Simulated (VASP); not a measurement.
# Al (P6/mmm) in VASP: further runs

Runs on Al. Level: RPBE. Tasks: single point, relaxation of cell and atoms.

Program: VASP 6.6.1. These are calculated values, not measurements. Logs are shortened: lines on timing, memory, paths and dates and some standing lists are left out, and cuts for length are marked.

**1. The cell of the first run**

Symmetry: P6/mmm, No. 191, hexagonal system. Conventional cell: a = 4.731 Å, b = 4.731 Å, c = 2.929 Å, α = 90.00°, β = 90.00°, γ = 120.00°. Al (site symmetry 6/mmm) has 14 Al at 2.93 to 3.10 Å within 3.9 Å. Al (site symmetry -6m2) has 11 Al at 2.73 to 3.10 Å within 3.6 Å.

**2. Single point, RPBE (volume scaled by 1.08)**

INCAR

```
  ALGO = Normal
  EDIFF = 1E-6
  ENCUT = 520
  GGA = RP
  ISIF = 2
  ISMEAR = -1
  LASPH = True
  LCHARG = True
  LELF = True
  LREAL = False
  LVHAR = True
  LWAVE = False
  NBANDS = 12
  NELM = 60
  PREC = Accurate
  SIGMA = 0.1
```

KPOINTS

```
k-points
0
Gamma
  9 9 12
```

POSCAR

```
Al
1.0
    4.7314821897      0.0000000000      0.0000000000
   -2.3657410949      4.0975837738      0.0000000000
    0.0000000000      0.0000000000      2.9293237597
Al
3
Direct
    1.0000000000      0.0000000000      0.0000000000
    0.3333333333      0.6666666667      0.5000000000
    0.6666666667      0.3333333333      0.5000000000
```

Potentials or basis: VASP PAW PBE potentials, release 64 (Al).

Command:

```sh
> cat potpaw_PBE.64/Al/POTCAR > POTCAR
> mpirun -np 1 vasp_std > vasp.out
```

OUTCAR:

```text
EDIFF = 1E-6
   ENCUT = 520
   GGA = RP
   ISIF = 2
   ISMEAR = -1
   LASPH = True
   LREAL = False
   NELM = 60
   PREC = Accurate

 ion  position               nearest neighbor table
   1  0.000  0.000  0.000-   2 3.10   3 3.10   2 3.10   3 3.10   2 3.10   2 3.10   3 3.10   3 3.10
                             3 3.10   3 3.10   2 3.10   2 3.10
   2  0.333  0.667  0.500-   3 2.73   3 2.73   3 2.73   1 3.10   1 3.10   1 3.10   1 3.10   1 3.10
                             1 3.10
   3  0.667  0.333  0.500-   2 2.73   2 2.73   2 2.73   1 3.10   1 3.10   1 3.10   1 3.10   1 3.10
                             1 3.10

  LATTYP: Found a hexagonal cell.
 ALAT       =     4.7314821897
 C/A-ratio  =     0.6191133438

  Lattice vectors:

 A1 = (   4.7314821897,   0.0000000000,   0.0000000000)
 A2 = (  -2.3657410949,   4.0975837738,   0.0000000000)
 A3 = (   0.0000000000,   0.0000000000,   2.9293237597)

Analysis of symmetry for initial positions (statically):
=====================================================================
 Subroutine PRICEL returns:
 Original cell was already a primitive cell.

 Routine SETGRP: Setting up the symmetry group for a
 hexagonal supercell.

 Subroutine GETGRP returns: Found 24 space group operations
 (whereof 24 operations were pure point group operations)
 out of a pool of 24 trial point group operations.

The static configuration has the point symmetry D_6h.

Analysis of symmetry for dynamics (positions and initial velocities):
=====================================================================
 Subroutine PRICEL returns:
 Original cell was already a primitive cell.

 Routine SETGRP: Setting up the symmetry group for a
 hexagonal supercell.

 Subroutine GETGRP returns: Found 24 space group operations
 (whereof 24 operations were pure point group operations)
 out of a pool of 24 trial point group operations.

The dynamic configuration has the point symmetry D_6h.

 Subroutine INISYM returns: Found 24 space group operations
 (whereof 24 operations are pure point group operations),
 and found     1 'primitive' translations

----------------------------------------------------------------------------------------

                                     Primitive cell

  volume of cell :      56.7927

  direct lattice vectors                    reciprocal lattice vectors
     4.731482190  0.000000000  0.000000000     0.211350262  0.122023131  0.000000000
    -2.365741095  4.097583774  0.000000000     0.000000000  0.244046261  0.000000000
     0.000000000  0.000000000  2.929323760     0.000000000  0.000000000  0.341375717
[... 92 lines left out ...]
   ISIF   =      2    stress and relaxation
   ISYM   =      2    0-nonsym 1-usesym 2-fastsym
   POTIM  = 0.5000    time-step for ionic-motion
   TEBEG  =    0.0;   TEEND  =   0.0 temperature during run
   PSTRESS=    0.0 pullay stress
   NELECT =       9.0000    total number of electrons
   NUPDOWN=      -1.0000    fix difference up-down
   EMIN   =  10.00;   EMAX   =-10.00  energy-range for DOS
   EFERMI =   0.00;   METHOD = LEGACY
   ISMEAR =    -1;   SIGMA  =   0.10  broadening in eV -4-tet -1-fermi 0-gaus
   EFERMI_NEDOS =   21; number of points for ismear=-14 and -15
   IALGO  =     38    algorithm
   IMIX   =      4    mixing-type and parameters
     AMIX     =   0.40;   BMIX     =  1.00
     AMIX_MAG =   1.60;   BMIX_MAG =  1.00
  volume/ion in A,a.u.               =      18.93       127.75
  Fermi-wavevector in a.u.,A,eV,Ry     =   0.885914  1.674135 10.678444  0.784843
  Thomas-Fermi vector in A             =   2.007011
   LORBIT       =      0    0 simple, 1 ext, 2 COOP (PROOUT), +10 PAW based schemes
   GGA     = RP    functional components
   LHFCALC =     F    Hartree Fock is set to
   AEXX    =    0.0000 exact exchange contribution
   IVDW    =     0    specifies the selected vdW correction
   LEPSILON=     F    determine dielectric tensor
   LRPA    =     F    only Hartree local field effects (RPA)
 non-spin polarized calculation
  energy-cutoff  :      520.00
  volume of cell :       56.79
 maximum number of plane-waves:      1553
 NGX is ok and might be reduce to    36
   NGX = 17   NGY = 17   NGZ = 11

 number of electron       9.0000000 magnetization

 Free energy of the ion-electron system (eV)
  ---------------------------------------------------
  ext. energy  EPLUGINS =         0.00000000
  ---------------------------------------------------
  free energy    TOTEN  =       -10.13158070 eV

  energy without entropy =      -10.08554637  energy(sigma->0) =      -10.10856354

 E-fermi :   6.6542     XC(G=0):  -9.6532

 val. band max:        6.6063212782   @ k =   0.2222   0.0000   0.4167
 cond. band min:       6.6662498779   @ k =   0.2222   0.1111   0.3333
 fundamental gap:      0.0599285997
 Fermi energy:         6.6542429122

 k-point     1 :       0.0000    0.0000    0.0000
  band No.  band energies     occupation
      1      -3.5016      2.00000
      2       4.8992      2.00000
      3       4.8992      2.00000
      4       5.0104      2.00000
      5       5.0104      2.00000
      6       5.3381      2.00000
      7       5.4479      1.99999
      8      12.4785      0.00000
      9      13.5309      0.00000
     10      19.4506      0.00000
     11      19.5460      0.00000
     12      19.5631      0.00000
[... 331 lines left out ...]
 k-point    24 :       0.3333    0.3333    0.0833
  band No.  band energies     occupation
      1      -0.4911      2.00000
      2      -0.4583      2.00000
      3      -0.4583      2.00000
      4       7.8226      0.00002
      5       8.0447      0.00000
      6       8.0447      0.00000
      7      12.8509      0.00000
      8      12.8509      0.00000
      9      13.0965      0.00000
     10      15.5706      0.00000
     11      15.5706      0.00000
     12      15.7631      0.00000

 [... further k-points ...]
[... 5 lines left out ...]
  --------------------------------------------------------------------------------------
  -------------------------------------------------------------------------------------
  Total       -1.3852804     -1.3852804     -1.8299602      0.0000000     -0.0000000     -0.0000000
  in kB      -39.0801157    -39.0801157    -51.6249683      0.0000000     -0.0000000     -0.0000000
  external PRESSURE =     -43.2617332 kB  Pullay stress =       0.0000000 kB

 VOLUME and BASIS-vectors are now :
 -----------------------------------------------------------------------------
  energy-cutoff  :      520.00
  volume of cell :       56.79
      direct lattice vectors                 reciprocal lattice vectors
     4.731482190  0.000000000  0.000000000     0.211350262  0.122023131  0.000000000
    -2.365741095  4.097583774  0.000000000     0.000000000  0.244046261  0.000000000
     0.000000000  0.000000000  2.929323760     0.000000000  0.000000000  0.341375717

 POSITION                                       TOTAL-FORCE (eV/Angst)
 -----------------------------------------------------------------------------------
      0.00000      0.00000      0.00000        -0.000000      0.000000      0.000000
     -0.00000      2.73172      1.46466        -0.000000      0.000000      0.000000
      2.36574      1.36586      1.46466         0.000000      0.000000     -0.000000
 -----------------------------------------------------------------------------------
    total drift:                               -0.000000     -0.000000     -0.000000

  FREE ENERGIE OF THE ION-ELECTRON SYSTEM (eV)
  ---------------------------------------------------
  free  energy   TOTEN  =       -10.1315807030 eV

  energy  without entropy=      -10.0855463707  energy(sigma->0) =      -10.10856354
```

Wall time 38 s (1 thread of AMD EPYC 7R13 (Zen 3), shared host); peak memory 0.16 GiB.

Results:

| Item | Value |
| --- | --- |
| Free energy | -10.1316 eV |
| Pressure | -4.3 GPa |

Stress tensor (GPa, compression positive):
```
-3.91  0.00  0.00
 0.00 -3.91  0.00
 0.00  0.00 -5.16
```

Caveat: the cell differs from its parent crystal (volume scaled by 1.08); the PAW data sets were made with another functional, which shifts forces and pressure a little.

**3. Single point, RPBE (volume scaled by 1.12)**

INCAR

```
SYSTEM = Al
PREC = Accurate
ENCUT = 520
EDIFF = 1E-7
ISMEAR = -1
SIGMA = 0.1
LREAL = .FALSE.
LASPH = .TRUE.
NELM = 80
ALGO = Normal
ISIF = 2
LWAVE = .FALSE.
LCHARG = .FALSE.
GGA = RP
NBANDS = 12
```

KPOINTS

```
Automatic mesh
0
G
  9 9 12
  0 0 0
```

POSCAR

```
Al
1.0
    4.7891888793      0.0000000000      0.0000000000
   -2.3945944396      4.1475592330      0.0000000000
    0.0000000000      0.0000000000      2.9650507412
Al
3
Direct
    1.0000000000      0.0000000000      0.0000000000
    0.3333333333      0.6666666667      0.5000000000
    0.6666666667      0.3333333333      0.5000000000
```

Potentials or basis: VASP PAW PBE potentials, release 64 (Al).

Command:

```sh
> cat potpaw_PBE.64/Al/POTCAR > POTCAR
> mpirun -np 1 vasp_std > vasp.out
```

OUTCAR:

```text
SYSTEM = Al
   PREC = Accurate
   ENCUT = 520
   EDIFF = 1E-7
   ISMEAR = -1
   LREAL = .FALSE.
   LASPH = .TRUE.
   NELM = 80
   ISIF = 2
   GGA = RP

 ion  position               nearest neighbor table
   1  0.000  0.000  0.000-   2 3.14   3 3.14   2 3.14   3 3.14   2 3.14   2 3.14   3 3.14   3 3.14
                             3 3.14   3 3.14   2 3.14   2 3.14
   2  0.333  0.667  0.500-   3 2.77   3 2.77   3 2.77   1 3.14   1 3.14   1 3.14   1 3.14   1 3.14
                             1 3.14
   3  0.667  0.333  0.500-   2 2.77   2 2.77   2 2.77   1 3.14   1 3.14   1 3.14   1 3.14   1 3.14
                             1 3.14

  LATTYP: Found a hexagonal cell.
[... 558 lines left out ...]
  --------------------------------------------------------------------------------------
  -------------------------------------------------------------------------------------
  Total       -2.0339186     -2.0339186     -2.4079511     -0.0000000     -0.0000000      0.0000000
  in kB      -55.3295910    -55.3295910    -65.5045640     -0.0000000     -0.0000000      0.0000000
  external PRESSURE =     -58.7212487 kB  Pullay stress =       0.0000000 kB

 VOLUME and BASIS-vectors are now :
 -----------------------------------------------------------------------------
  energy-cutoff  :      520.00
  volume of cell :       58.90
      direct lattice vectors                 reciprocal lattice vectors
     4.789188879  0.000000000  0.000000000     0.208803625  0.120552829  0.000000000
    -2.394594440  4.147559233  0.000000000     0.000000000  0.241105658  0.000000000
     0.000000000  0.000000000  2.965050741     0.000000000  0.000000000  0.337262356

 POSITION                                       TOTAL-FORCE (eV/Angst)
 -----------------------------------------------------------------------------------
      0.00000      0.00000      0.00000        -0.000000      0.000000     -0.000000
     -0.00000      2.76504      1.48253         0.000000     -0.000000     -0.000000
      2.39459      1.38252      1.48253        -0.000000      0.000000      0.000000
 -----------------------------------------------------------------------------------
    total drift:                               -0.000000     -0.000000     -0.000000

  FREE ENERGIE OF THE ION-ELECTRON SYSTEM (eV)
  ---------------------------------------------------
  free  energy   TOTEN  =       -10.0643753022 eV

  energy  without entropy=      -10.0181387733  energy(sigma->0) =      -10.04125704
```

stdout:

```text
POSCAR found type information on POSCAR Al
 POSCAR found :  1 types and       3 ions
 scaLAPACK will be used
 -----------------------------------------------------------------------------
|                                                                             |
|                                                                             |
|     You enforced a specific xc type in the INCAR file but a different       |
|     I HOPE YOU KNOW WHAT YOU ARE DOING!                                     |
|                                                                             |
 -----------------------------------------------------------------------------

 LDA part: xc-table for (Slater+PW92), standard interpolation
 POSCAR, INCAR and KPOINTS ok, starting setup
 FFT: planning ... GRIDC
 FFT: planning ... GRID_SOFT
 FFT: planning ... GRID
 WAVECAR not read
 entering main loop
```

It took 42 s on 1 thread of AMD EPYC 7R13 (Zen 3), shared host; peak memory 0.16 GiB.

What came out:

```
Free energy : -10.0644 eV
Pressure    : -5.9 GPa
```

Caveat: the cell differs from its parent crystal (volume scaled by 1.12); the PAW data sets were made with another functional, which shifts forces and pressure a little.

**4. Relaxation of cell and atoms, RPBE**

This run uses another cell than the first one, of 16.60 Å³/atom, 0.877 times its volume.

INCAR

```
SYSTEM = Al
PREC = Accurate
ENCUT = 600
EDIFF = 1E-6
ISMEAR = -1
SIGMA = 0.1
LREAL = .False.
LASPH = .True.
NELM = 100
ALGO = Normal
ISIF = 3
LWAVE = .False.
LCHARG = .False.
GGA = RP
IBRION = 2
NSW = 80
EDIFFG = -0.01
```

KPOINTS

```
regular mesh
0
Gamma
  8 8 11
  0 0 0
```

POSCAR

```
Al
1.0
    4.5439481664      0.0000000000      0.0000000000
   -2.2719740832      3.9351745456      0.0000000000
    0.0000000000      0.0000000000      2.7854402260
Al
3
Direct
    0.0000000000      0.0000000000      0.0000000000
    0.3333333333      0.6666666667      0.5000000000
    0.6666666667      0.3333333333      0.5000000000
```

Potentials or basis: VASP PAW PBE potentials, release 64 (Al).

Command:

```sh
> cat potpaw_PBE.64/Al/POTCAR > POTCAR
> mpirun -np 1 vasp_std > vasp.out
```

OUTCAR:

```text
SYSTEM = Al
   PREC = Accurate
   ENCUT = 600
   EDIFF = 1E-6
   ISMEAR = -1
   LREAL = .False.
   LASPH = .True.
   NELM = 100
   ISIF = 3
   GGA = RP
   IBRION = 2
   NSW = 80
   EDIFFG = -0.01

 ion  position               nearest neighbor table
   1  0.000  0.000  0.000-   2 2.97   3 2.97   2 2.97   3 2.97   3 2.97   3 2.97   2 2.97   2 2.97
                             3 2.97   3 2.97   2 2.97   2 2.97
   2  0.333  0.667  0.500-   3 2.62   3 2.62   3 2.62   1 2.97   1 2.97   1 2.97   1 2.97   1 2.97
                             1 2.97
   3  0.667  0.333  0.500-   2 2.62   2 2.62   2 2.62   1 2.97   1 2.97   1 2.97   1 2.97   1 2.97
                             1 2.97

  LATTYP: Found a hexagonal cell.
 ALAT       =     4.5439481664
 C/A-ratio  =     0.6130000000

  Lattice vectors:

 A1 = (   4.5439481664,   0.0000000000,   0.0000000000)
 A2 = (  -2.2719740832,   3.9351745456,   0.0000000000)
 A3 = (   0.0000000000,   0.0000000000,   2.7854402260)

[... 185 lines left out ...]
 k-point     1 :       0.0000    0.0000    0.0000
  band No.  band energies     occupation
      1      -3.0725      2.00000
      2       5.8636      2.00000
      3       5.8636      2.00000
      4       5.9543      2.00000
      5       5.9543      2.00000
      6       6.8246      1.99999
      7       6.9402      1.99997
      8      14.6792      0.00000
[... 474 lines left out ...]
--------------------------------------- Ionic step        7  -------------------------------------------

 number of electron       9.0000000 magnetization

 Free energy of the ion-electron system (eV)
  ---------------------------------------------------
  ext. energy  EPLUGINS =         0.00000000
  ---------------------------------------------------
  free energy    TOTEN  =       -10.19025008 eV

  energy without entropy =      -10.14033892  energy(sigma->0) =      -10.16529450

 E-fermi :   7.4861     XC(G=0):  -9.9274

 val. band max:        7.4783652749   @ k =   0.1250   0.0000   0.0909
 cond. band min:       7.4929892528   @ k =   0.2500   0.2500   0.0000
 fundamental gap:      0.0146239780
 Fermi energy:         7.4861408169

 k-point     1 :       0.0000    0.0000    0.0000
  band No.  band energies     occupation
      1      -3.2543      2.00000
      2       5.4842      2.00000
      3       5.4842      2.00000
      4       5.5864      2.00000
      5       5.5864      2.00000
      6       6.2682      1.99999
      7       6.3809      1.99997
      8      13.6127      0.00000
[... 283 lines left out ...]
  FREE ENERGIE OF THE ION-ELECTRON SYSTEM (eV)
  ---------------------------------------------------
  free  energy   TOTEN  =       -10.1902500836 eV

  energy  without entropy=      -10.1403389233  energy(sigma->0) =      -10.16529450

 reached required accuracy - stopping structural energy minimisation
```

CONTCAR:

```text
Al
   1.00000000000000
     4.6094788881136353    0.0000000000000000    0.0000000000000000
    -2.3047394440568176    3.9919258153331030    0.0000000000000000
     0.0000000000000000   -0.0000000000000000    2.8540976135625762
  Al
     3
Direct
     0.0000000000000000    0.0000000000000000    0.0000000000000000
     0.3333333332999970    0.6666666667000030    0.5000000000000000
     0.6666666667000030    0.3333333332999970    0.5000000000000000

  0.00000000E+00  0.00000000E+00  0.00000000E+00
  0.00000000E+00  0.00000000E+00  0.00000000E+00
  0.00000000E+00  0.00000000E+00  0.00000000E+00
```

Wall time 63 s (1 thread of AMD EPYC 7R13 (Zen 3), shared host); peak memory 0.15 GiB.

Results:

| Item | Value |
| --- | --- |
| Free energy | -10.1903 eV |
| Relaxed volume | 17.51 Å³/atom |
| Relaxed cell | a = 4.609 Å, b = 4.609 Å, c = 2.854 Å, α = 90.00°, β = 90.00°, γ = 120.00° |
| Space group after relaxing (to 0.05 Å) | P6/mmm (No. 191) |
| Energy gained by relaxing | 10.2 meV/atom |
| Ionic steps | 7 |
| Pressure after relaxing | -0.1 GPa |

The path:
| step | energy change (eV) | largest force (eV/Å) | pressure (GPa) | volume (Å³) |
| --- | --- | --- | --- | --- |
| 1 | 0.0000 | 0.0000 | 3.81 | 49.81 |
| 2 | -0.0297 | 0.0000 | -0.33 | 52.71 |
| 3 | -0.0300 | 0.0000 | 0.00 | 52.45 |
| 4 | -0.0300 | 0.0000 | -0.07 | 52.50 |
| 5 | -0.0302 | 0.0000 | -0.07 | 52.51 |
| 6 | -0.0305 | 0.0000 | -0.07 | 52.52 |
| 7 | -0.0305 | 0.0000 | -0.07 | 52.52 |

Final structure:
```
Al
1.0
     4.60948    0.00000    0.00000
    -2.30474    3.99193    0.00000
     0.00000    0.00000    2.85410
Al
3
Direct
  0.00000 0.00000 0.00000
  0.33333 0.66667 0.50000
  0.66667 0.33333 0.50000
```

Levels at points of the mesh, in eV from the Fermi level:
| k point | band 2 | band 3 | band 4 | band 5 | band 6 | band 7 |
| --- | --- | --- | --- | --- | --- | --- |
| (0.00, 0.00, 0.00) | -2.00 | -2.00 | -1.90 | -1.90 | -1.22 | -1.11 |
| (0.50, 0.00, 0.00) | -8.42 | -4.11 | -3.71 | 4.39 | 4.67 | 4.86 |

Caveat: the PAW data sets were made with another functional, which shifts forces and pressure a little.

**5. The runs side by side**

| task | cell | k mesh | cutoff (eV) | gap on the mesh (eV) | pressure (GPa) |
| --- | --- | --- | --- | --- | --- |
| single point | a = 4.731, b = 4.731, c = 2.929 Å, angles 90.0, 90.0, 120.0°, 3 atoms | 9 × 9 × 12 | 520 | none | -4.3 |
| single point | a = 4.789, b = 4.789, c = 2.965 Å, angles 90.0, 90.0, 120.0°, 3 atoms | 9 × 9 × 12 | 520 | none | -5.9 |
| relaxation of cell and atoms | relaxed from a = 4.544, b = 4.544, c = 2.785 Å, angles 90.0, 90.0, 120.0°, 3 atoms | 8 × 8 × 11 | 600 | none | -0.1 |

Alike in all rows: level RPBE; potentials or basis VASP PAW PBE potentials, release 64 (Al); no spin polarisation; smearing fermi-dirac 0.1 eV.

Caveats: the PAW data sets were made with another functional, which shifts forces and pressure a little.

Absolute energies hang on the potentials; compare differences alone.
